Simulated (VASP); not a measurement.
A run of VASP 6.6.1:

INCAR

```
SYSTEM = Al3Cu2
  ALGO = Fast
  EDIFF = 1E-6
  ENCUT = 520
  GGA = PS
  ISIF = 2
  ISMEAR = 0
  LASPH = .TRUE.
  LCHARG = .FALSE.
  LREAL = .FALSE.
  LWAVE = .FALSE.
  NBANDS = 24
  NELM = 80
  PREC = Accurate
  SIGMA = 0.1
```

File KPOINTS:

```
k-points
0
G
  12 12 8
  0 0 0
```

File POSCAR:

```
Al3Cu2
1.0
    4.0985856014      0.0000000000      0.0000000000
   -2.0492928007      3.5494792504      0.0000000000
    0.1992840337      0.0000000000      4.9821008425
Al Cu
3 2
Direct
    0.0000000000      0.0000000000      0.0000000000
    0.3329284541      0.6666371442      0.3515963252
    0.6670715459      0.3333628558      0.6484036748
    0.3316919319      0.6667862113      0.8425417884
    0.6683080681      0.3332137887      0.1574582116
```

Potentials or basis: VASP PAW PBE potentials, release 64 (Al, Cu).

Launch:

```bash
$ cat potpaw_PBE.64/Al/POTCAR potpaw_PBE.64/Cu/POTCAR > POTCAR
$ mpirun -np 1 vasp_std > vasp.out
```

Hardware: 1 thread of AMD EPYC 9R45 96-Core Processor (Zen 5) (shared host).

Task: How long does it take, and how much memory?

Result: Run time: 9.9 min on 1 thread of AMD EPYC 9R45 96-Core Processor (Zen 5) (shared host), peak memory 0.82 GiB. Counts: scf iterations 20, k points 580.
